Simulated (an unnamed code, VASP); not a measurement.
# Ag: VASP beside the unnamed code

```
Ag
1.0
     0.00000    2.10439    2.10439
     2.10439    0.00000    2.10439
     2.10439    2.10439    0.00000
Ag
1
Direct
  0.00000 0.00000 0.00000
```

Change from the starting cell: strain +0.030 along x and y, +0.030 along z, atoms carried along.

Alike in both runs: task single point; functional r2SCAN; k mesh 20 × 20 × 20; occupations gaussian, width 0.15 eV; no spin polarisation.

|  | VASP | unnamed code |
| --- | --- | --- |
| version | VASP 6.6.1 | unnamed code |
| potentials or method | VASP PAW PBE potentials, release 64 (Ag) | scalar-relativistic, plane waves, PAW |
| plane-wave cutoff (eV) | 520 | 500 |
| valence electrons in the cell | 11 | 19 |

|  | VASP | unnamed code | unnamed code less VASP |
| --- | --- | --- | --- |
| gap on the k mesh at the Fermi level (eV) | none | none | - |
| pressure (GPa) | -6.3 | -6.3 | -0.04 |

VASP's potentials were made for PBE, not for r2SCAN. A gap of «none» marks a metal or a gap that the smearing closes. The functional is the same, so the differences come from potentials, cutoffs and numerics. VASP's potentials hold 11 valence electrons a cell and the unnamed code's 19, so a difference there can come from the potentials and not from the codes.

How long it took:

|  | VASP | unnamed code |
| --- | --- | --- |
| wall time | not given | 7.9 s |
| run on | 1 core | 1 thread |
| processor | Intel Xeon Platinum 8259CL (Skylake/Cascade Lake) | Intel Xeon Platinum 8488C (Sapphire Rapids) |
| launch command | `mpirun -np 1 vasp_std > vasp.out` | `dft run input.yaml --threads 1 --pin off --max-ram 2560MiB --backend cpu --events-out ev --progress --plain --runs-dir out` |

Each run was timed once on a host shared with other jobs, which can slow it. A run may also have computed things that aren't shown. The unnamed code was a development build.
